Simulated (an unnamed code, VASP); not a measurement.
## C in VASP and in the unnamed code

```
CELL_PARAMETERS angstrom
2.51806 0.00000 0.00000
-1.25903 2.18071 0.00000
0.00000 0.00000 8.30469
ATOMIC_POSITIONS crystal
C 0.92734 0.94681 0.09297
C 0.07266 0.05319 0.59297
C 0.07266 0.05319 0.40703
C 0.92734 0.94681 0.90703
C 0.27383 0.62311 0.15553
C 0.72617 0.37689 0.65553
C 0.39284 0.71023 0.34447
C 0.60716 0.28977 0.84447
```

Change from the starting cell: mode 4 frozen in at -0.116 Å and mode 5 at -0.116 Å (largest displacements).

Alike in both runs: task single point; functional PBE; k mesh 12 × 12 × 4; occupations gaussian, width 0.05 eV; no spin polarisation.

```csv
,VASP,unnamed code
version,VASP 6.6.1,unnamed code
potentials or method,"VASP PAW PBE potentials, release 64 (C)","scalar-relativistic, plane waves, PAW"
plane-wave cutoff (eV),600,520
valence electrons in the cell,32,32
```

|  | VASP | unnamed code | unnamed code less VASP |
| --- | --- | --- | --- |
| gap on the k mesh at the Fermi level (eV) | 4.39 | 4.40 | +0.008 |
| least direct gap on the mesh (eV) | 5.28 | 5.29 | +0.006 |
| pressure (GPa) | 0.3 | 0.3 | +0.04 |
| traceless stress, the component that is largest in VASP (GPa) | -1.70 | -1.71 | -0.007 |
| rms of the force components (eV/Å) | 0.584 | 0.584 | -0.0006 |

Atom by atom the forces differ by 0.007 eV/Å (rms over components).

Run times:

|  | VASP | unnamed code |
| --- | --- | --- |
| wall time | not given | 29 s |
| run on | 1 core | 2 threads |
| processor | virtual AMD Turin | Arm Neoverse N1 |
| launch command | `mpirun -np 1 vasp_std > vasp.out` | `dft run input.yaml --threads 2 --pin off --max-ram 4096MiB --backend cpu --events-out ev --progress --plain --runs-dir out` |

Each run was timed once on a shared host, so it is rough. A time includes anything else that the run computed. The unnamed code was a development build. These times show the scale of the cost.
